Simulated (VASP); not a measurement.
W: single point with r2SCAN

The system is W.

```
W
1.0
    -1.73706    1.45754    1.59730
     1.73706   -1.45754    1.59730
     1.73706    1.45754   -1.59730
W
1
Direct
  0.00000 0.00000 0.00000
```

This cell differs from its parent crystal: strain +0.0875 x Voigt [1, -1, 0, 0, 0, 0].

* Program: VASP 6.6.1
* Task: single point
* Functional: r2SCAN
* Potentials or basis: VASP PAW PBE potentials, release 64 (W_sv)
* Cutoff: 520 eV
* k mesh: 20 × 20 × 20
* Occupations: gaussian, width 0.15 eV
* Spin: no spin polarisation
* Dipole correction: no
* Further INCAR settings: ALGO = Normal; EDIFF = 1e-06; NBANDS = 13

- Pressure: -0.7 GPa
- Band gap on the k mesh: zero (bands 7 and 8 overlap by 6.23 eV)

Stress tensor (GPa, compression positive):
```
-20.69   0.00   0.00
  0.00  24.41   0.00
  0.00   0.00  -5.74
```

Levels at points of the mesh, in eV from the Fermi level:
| k point | band 3 | band 4 | band 5 | band 6 | band 7 | band 8 | band 9 | band 10 | band 11 | band 12 |
| --- | --- | --- | --- | --- | --- | --- | --- | --- | --- | --- |
| (0.00, 0.00, 0.00) | -39.02 | -38.94 | -10.00 | -2.29 | -0.79 | 0.15 | 0.87 | 3.58 | 13.83 | 15.31 |
| (0.50, 0.00, 0.00) | -39.49 | -39.15 | -6.36 | -4.64 | 1.27 | 3.17 | 4.81 | 6.20 | 11.81 | 12.12 |
| (0.00, 0.50, 0.00) | -39.25 | -38.99 | -6.48 | -2.12 | -0.20 | 0.45 | 2.95 | 5.87 | 10.61 | 12.67 |
| (0.50, 0.50, 0.00) | -39.43 | -39.08 | -6.38 | -3.59 | 0.65 | 1.38 | 4.64 | 5.77 | 11.37 | 12.05 |
| (0.50, 0.50, 0.50) | -39.91 | -39.59 | -6.03 | -5.66 | 4.98 | 5.29 | 5.57 | 6.02 | 8.30 | 11.13 |

It took 15 min on 1 thread of Intel(R) Xeon(R) Platinum 8259CL CPU @ 2.50GHz (Skylake/Cascade Lake), on a shared host, peak memory 0.34 GiB.

Caveat: the cell differs from its parent crystal (strain +0.0875 x Voigt [1, -1, 0, 0, 0, 0]); the stress differs along the axes, from -21 to 24 GPa; the PAW data sets were made with another functional, which shifts forces and pressure a little; spin-orbit coupling is left out, which moves the levels of the heavy elements.
